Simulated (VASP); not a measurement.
# VN2 (I4/mcm) in VASP: single point with PBE

Aim: the single point of VN2 with PBE.

Everything below comes from runs of VASP 6.6.1. Logs are shortened: lines on timing, memory, paths and dates and some standing lists are left out, and cuts for length are marked.

## (1) The cell of the first run

Symmetry: I4/mcm, No. 140, tetragonal system. Conventional cell: a = 4.307 Å, b = 4.307 Å, c = 4.968 Å, α = 90.00°, β = 90.00°, γ = 90.00°. V (site symmetry 422) has 8 N at 2.13 Å and 2 V at 2.48 Å within 2.8 Å. N (site symmetry m2m) has 1 N at 1.38 Å within 1.8 Å.

## (2) Single point, PBE

File POSCAR:

```
VN2
1.0
   -2.1533489897      2.1533489897      2.4842410743
    2.1533489897     -2.1533489897      2.4842410743
    2.1533489897      2.1533489897     -2.4842410743
V N
2 4
Direct
    0.2500000000      0.2500000000      0.0000000000
    0.7500000000      0.7500000000      0.0000000000
    0.1135731475      0.6135731475      0.7271462950
    0.6135731475      0.8864268525      0.5000000000
    0.8864268525      0.3864268525      0.2728537050
    0.3864268525      0.1135731475      0.5000000000
```

File INCAR.step1:

```
PREC = Accurate ; ENCUT = 520
EDIFF = 1E-6 ; ISMEAR = 0
SIGMA = 0.1 ; LREAL = False
LASPH = True ; NELM = 100
ALGO = Normal ; ISIF = 2
LWAVE = False ; LCHARG = True
LMAXMIX = 4 ; GGA = PE
NBANDS = 32
```

File KPOINTS.step1:

```
regular mesh
0
Gamma
  12 12 12
```

File INCAR.step2:

```
PREC = Accurate ; ENCUT = 520
EDIFF = 1E-6 ; ISMEAR = -5
SIGMA = 0.1 ; LREAL = False
LASPH = True ; NELM = 100
ALGO = Normal ; ISIF = 2
LWAVE = False ; LCHARG = False
LMAXMIX = 4 ; GGA = PE
LORBIT = 11 ; NEDOS = 1001
ICHARG = 11
```

File KPOINTS.step2:

```
regular mesh
0
Gamma
  18 18 18
```

Potentials or basis: VASP PAW PBE potentials, release 64 (V_sv, N).

Launch:

```
> cat potpaw_PBE.64/V_sv/POTCAR potpaw_PBE.64/N/POTCAR > POTCAR
> cp INCAR.step1 INCAR
> cp KPOINTS.step1 KPOINTS
> mpirun -np 1 vasp_std > vasp.out
> cp INCAR.step2 INCAR
> cp KPOINTS.step2 KPOINTS
> mpirun -np 1 vasp_std > vasp.out
```

OUTCAR:

```text
PREC = Accurate
   ENCUT = 520
   EDIFF = 1E-6
   ISMEAR = -5
   LREAL = False
   LASPH = True
   NELM = 100
   ISIF = 2
   GGA = PE
   LORBIT = 11
   ICHARG = 11

 ion  position               nearest neighbor table
   1  0.250  0.250  0.000-   5 2.13   4 2.13   3 2.13   5 2.13   6 2.13   6 2.13   3 2.13   4 2.13
                             2 2.48   2 2.48
   2  0.750  0.750  0.000-   6 2.13   5 2.13   3 2.13   4 2.13   5 2.13   4 2.13   6 2.13   3 2.13
                             1 2.48   1 2.48
   3  0.114  0.614  0.727-   5 1.38   1 2.13   1 2.13   2 2.13   2 2.13
   4  0.614  0.886  0.500-   6 1.38   2 2.13   1 2.13   2 2.13   1 2.13
   5  0.886  0.386  0.273-   3 1.38   2 2.13   1 2.13   2 2.13   1 2.13
   6  0.386  0.114  0.500-   4 1.38   1 2.13   2 2.13   1 2.13   2 2.13

  LATTYP: Found a body centered tetragonal cell.
 ALAT       =     4.3066979794
 C/A-ratio  =     1.1536639375

  Lattice vectors:

 A1 = (  -2.1533489897,   2.1533489897,   2.4842410743)
 A2 = (   2.1533489897,  -2.1533489897,   2.4842410743)
 A3 = (   2.1533489897,   2.1533489897,  -2.4842410743)

Analysis of symmetry for initial positions (statically):
=====================================================================
 Subroutine PRICEL returns:
 Original cell was already a primitive cell.

 Routine SETGRP: Setting up the symmetry group for a
 body centered tetragonal supercell.

 Subroutine GETGRP returns: Found 16 space group operations
 (whereof  8 operations were pure point group operations)
 out of a pool of 16 trial point group operations.

The static configuration has the point symmetry C_4h.
 The point group associated with its full space group is D_4h.

Analysis of symmetry for dynamics (positions and initial velocities):
=====================================================================
 Subroutine PRICEL returns:
 Original cell was already a primitive cell.

 Routine SETGRP: Setting up the symmetry group for a
 body centered tetragonal supercell.

 Subroutine GETGRP returns: Found 16 space group operations
 (whereof  8 operations were pure point group operations)
 out of a pool of 16 trial point group operations.

The dynamic configuration has the point symmetry C_4h.
 The point group associated with its full space group is D_4h.

 Subroutine INISYM returns: Found 16 space group operations
 (whereof  8 operations are pure point group operations),
 and found     1 'primitive' translations

----------------------------------------------------------------------------------------

                                     Primitive cell

  volume of cell :      46.0768

  direct lattice vectors                    reciprocal lattice vectors
    -2.153348990  2.153348990  2.484241074     0.000000000  0.232196454  0.201268711
     2.153348990 -2.153348990  2.484241074     0.232196454  0.000000000  0.201268711
     2.153348990  2.153348990 -2.484241074     0.232196454  0.232196454  0.000000000

  length of vectors
     3.930048022  3.930048022  3.930048022     0.307285352  0.307285352  0.328375375

  position of ions in fractional coordinates (direct lattice)
     0.250000000  0.250000000  0.000000000
     0.750000000  0.750000000  0.000000000
     0.113573147  0.613573147  0.727146295
     0.613573147  0.886426853  0.500000000
     0.886426853  0.386426853  0.272853705
     0.386426853  0.113573147  0.500000000

  ion indices of the primitive-cell ions
   primitive index   ion index
                 1           1
                 2           2
                 3           3
                 4           4
                 5           5
                 6           6

----------------------------------------------------------------------------------------

 KPOINTS: regular mesh

Automatic generation of k-mesh.
 Grid dimensions read from file:
 generate k-points for:   18   18   18

 Generating k-lattice:

  Cartesian coordinates                     Fractional coordinates (reciprocal lattice)
     0.000000000  0.012899803  0.011181595     0.055555556 -0.000000000  0.000000000
     0.012899803  0.000000000  0.011181595    -0.000000000  0.055555556  0.000000000
     0.012899803  0.012899803  0.000000000     0.000000000  0.000000000  0.055555556

  Length of vectors
     0.017071408  0.017071408  0.018243076

  Shift w.r.t. Gamma in fractional coordinates (k-lattice)
     0.000000000  0.000000000  0.000000000

 TETIRR: Found   7414 inequivalent tetrahedra from    34992

 Subroutine IBZKPT returns following result:
 ===========================================

 Found    480 irreducible k-points:

 Following reciprocal coordinates:
            Coordinates               Weight
  0.000000  0.000000  0.000000      1.000000
  0.055556  0.000000 -0.000000      8.000000
  0.111111  0.000000 -0.000000      8.000000
  0.166667 -0.000000  0.000000      8.000000
  0.222222  0.000000  0.000000      8.000000
  0.277778  0.000000  0.000000      8.000000
[... 16 lines left out ...]
 -0.277778  0.055556 -0.000000     16.000000
 -0.222222  0.055556 -0.000000     16.000000
 [... further k-points ...]
   k-points           NKPTS =    480   k-points in BZ     NKDIM =    480   number of bands    NBANDS=     27
   number of dos      NEDOS =   1001   number of ions     NIONS =      6
   total plane-waves  NPLWV =  27000
   dimension x,y,z NGX =    30 NGY =   30 NGZ =   30
   dimension x,y,z NGXF=    60 NGYF=   60 NGZF=   60
   ions per type =               2   4
   NGX,Y,Z   is equivalent  to a cutoff of  12.69, 12.69, 12.69 a.u.
   NGXF,Y,Z  is equivalent  to a cutoff of  25.38, 25.38, 25.38 a.u.
 SYSTEM =  unknown system
   PREC   = accura    normal or accurate (medium, high low for compatibility)
   ISTART =      0    job   : 0-new  1-cont  2-samecut
   ICHARG =     11    charge: 1-file 2-atom 10-const
   ISPIN  =      1    spin polarized calculation?
   LNONCOLLINEAR =      F non collinear calculations
   LSORBIT =      F    spin-orbit coupling
   LASPH  =      T    aspherical Exc in radial PAW
   ENCUT  =  520.0 eV  38.22 Ry    6.18 a.u.   7.31  7.31  7.31*2*pi/ulx,y,z
   NELM   =    100;   NELMIN=  2; NELMDL=  0     # of ELM steps
   EDIFF  = 0.1E-05   stopping-criterion for ELM
   LREAL  =      F    real-space projection
   EDIFFG = 0.1E-04   stopping-criterion for IOM
   NSW    =      0    number of steps for IOM
   IBRION =     -1    ionic relax: 0-MD 1-quasi-New 2-CG
   NFREE  =      0    steps in history (QN), initial steepest desc. (CG)
   ISIF   =      2    stress and relaxation
   ISYM   =      2    0-nonsym 1-usesym 2-fastsym
   POTIM  = 0.5000    time-step for ionic-motion
   TEBEG  =    0.0;   TEEND  =   0.0 temperature during run
   PSTRESS=    0.0 pullay stress
   NELECT =      46.0000    total number of electrons
   NUPDOWN=      -1.0000    fix difference up-down
   EMIN   =  10.00;   EMAX   =-10.00  energy-range for DOS
   EFERMI =   0.00;   METHOD = LEGACY
   ISMEAR =    -5;   SIGMA  =   0.10  broadening in eV -4-tet -1-fermi 0-gaus
   EFERMI_NEDOS =   21; number of points for ismear=-14 and -15
   IALGO  =     38    algorithm
   IMIX   =      4    mixing-type and parameters
     AMIX     =   0.40;   BMIX     =  1.00
     AMIX_MAG =   1.60;   BMIX_MAG =  1.00
  volume/ion in A,a.u.               =       7.68        51.82
  Fermi-wavevector in a.u.,A,eV,Ry     =   1.636188  3.091947 36.424317  2.677112
  Thomas-Fermi vector in A             =   2.727536
   LORBIT       =     11    0 simple, 1 ext, 2 COOP (PROOUT), +10 PAW based schemes
   GGA     = PE    functional components
   LHFCALC =     F    Hartree Fock is set to
   AEXX    =    0.0000 exact exchange contribution
   IVDW    =     0    specifies the selected vdW correction
   LEPSILON=     F    determine dielectric tensor
   LRPA    =     F    only Hartree local field effects (RPA)
 non-spin polarized calculation
 Fermi weights with tetrahedron method with Bloechl corrections
  energy-cutoff  :      520.00
  volume of cell :       46.08
 maximum number of plane-waves:      1268
 NGX is ok and might be reduce to    30

 number of electron      46.0000009 magnetization

 Free energy of the ion-electron system (eV)
  ---------------------------------------------------
  ext. energy  EPLUGINS =         0.00000000
  ---------------------------------------------------
  free energy    TOTEN  =       -53.34628458 eV

  energy without entropy =      -53.34628458  energy(sigma->0) =      -53.34628458

 E-fermi :  11.4635     XC(G=0): -13.6633

 val. band max:       11.5255805363   @ k =   0.2778   0.2222   0.2222
 cond. band min:      11.4120117564   @ k =   0.5000   0.5000   0.5000
 fundamental gap:     -0.1135687799
 Fermi energy:        11.4635335646

 k-point     1 :       0.0000    0.0000    0.0000
  band No.  band energies     occupation
      1     -54.1497      2.00000
      2     -53.9850      2.00000
      3     -28.2396      2.00000
      4     -28.0000      2.00000
      5     -28.0000      2.00000
      6     -27.9944      2.00000
[... 19 lines left out ...]
     26      12.4183      0.00000
     27      12.7522      0.00000

 k-point     2 :       0.0556    0.0000   -0.0000
  band No.  band energies     occupation
      1     -54.1484      2.00000
      2     -53.9862      2.00000
      3     -28.2335      2.00000
      4     -28.0003      2.00000
      5     -28.0002      2.00000
      6     -27.9950      2.00000
[... 19 lines left out ...]
     26      12.4691      0.00000
     27      12.7093      0.00000

 k-point     3 :       0.1111    0.0000   -0.0000
  band No.  band energies     occupation
      1     -54.1447      2.00000
      2     -53.9899      2.00000
      3     -28.2154      2.00000
      4     -28.0013      2.00000
      5     -28.0008      2.00000
      6     -27.9965      2.00000
[... 594 lines left out ...]
      1     -54.1283      2.00000
      2     -54.0057      2.00000
      3     -28.1498      2.00000
      4     -28.0248      2.00000
      5     -28.0065      2.00000
      6     -27.9974      2.00000
[... 19 lines left out ...]
     26      12.3808      0.00000
     27      12.8358      0.00000

 k-point    24 :      -0.2222    0.0556   -0.0000
  band No.  band energies     occupation
      1     -54.1369      2.00000
      2     -53.9973      2.00000
      3     -28.1896      2.00000
      4     -28.0189      2.00000
      5     -28.0046      2.00000
      6     -27.9957      2.00000
[... 19 lines left out ...]
     26      12.3441      0.00000
     27      12.7613      0.00000

 [... further k-points ...]
[... 5 lines left out ...]
  --------------------------------------------------------------------------------------
  -------------------------------------------------------------------------------------
  Total        0.2717871      0.2717871     -0.3375417      0.0000000      0.0000000      0.0000000
  in kB        9.4505439      9.4505439    -11.7369536      0.0000000      0.0000000      0.0000000
  external PRESSURE =       2.3880447 kB  Pullay stress =       0.0000000 kB

 VOLUME and BASIS-vectors are now :
 -----------------------------------------------------------------------------
  energy-cutoff  :      520.00
  volume of cell :       46.08
      direct lattice vectors                 reciprocal lattice vectors
    -2.153348990  2.153348990  2.484241074     0.000000000  0.232196454  0.201268711
     2.153348990 -2.153348990  2.484241074     0.232196454  0.000000000  0.201268711
     2.153348990  2.153348990 -2.484241074     0.232196454  0.232196454  0.000000000

 POSITION                                       TOTAL-FORCE (eV/Angst)
 -----------------------------------------------------------------------------------
      0.00000      0.00000      1.24212        -0.000000      0.000000      0.000000
      0.00000      0.00000      3.72636        -0.000000      0.000000      0.000000
      2.64247      0.48913      0.00000         0.020200      0.020200      0.000000
      1.66422      0.48913      2.48424        -0.020200      0.020200      0.000000
     -0.48913      1.66422      2.48424        -0.020200     -0.020200     -0.000000
      0.48913      1.66422      0.00000         0.020200     -0.020200      0.000000
 -----------------------------------------------------------------------------------
    total drift:                                0.000000     -0.000000      0.000000

  FREE ENERGIE OF THE ION-ELECTRON SYSTEM (eV)
  ---------------------------------------------------
  free  energy   TOTEN  =       -53.3462845774 eV

  energy  without entropy=      -53.3462845774  energy(sigma->0) =      -53.34628458

 total charge

# of ion       s       p       d       tot
------------------------------------------
    1        2.249   6.283   3.114  11.646
    2        2.249   6.283   3.114  11.646
    3        1.251   2.509   0.000   3.760
    4        1.251   2.509   0.000   3.760
    5        1.251   2.509   0.000   3.760
    6        1.251   2.509   0.000   3.760
--------------------------------------------------
tot          9.502  22.601   6.228  38.331
```

Run time: 6.1 min. Hardware: 1 thread of Intel Xeon Platinum 8488C (Sapphire Rapids), shared host; peak memory 0.56 GiB.

What came out:

```yaml
Valence_electrons_inside_the_program's_atomic_spheres: V 11.65; N 3.76
```

Caveat: the run has no spin polarisation.
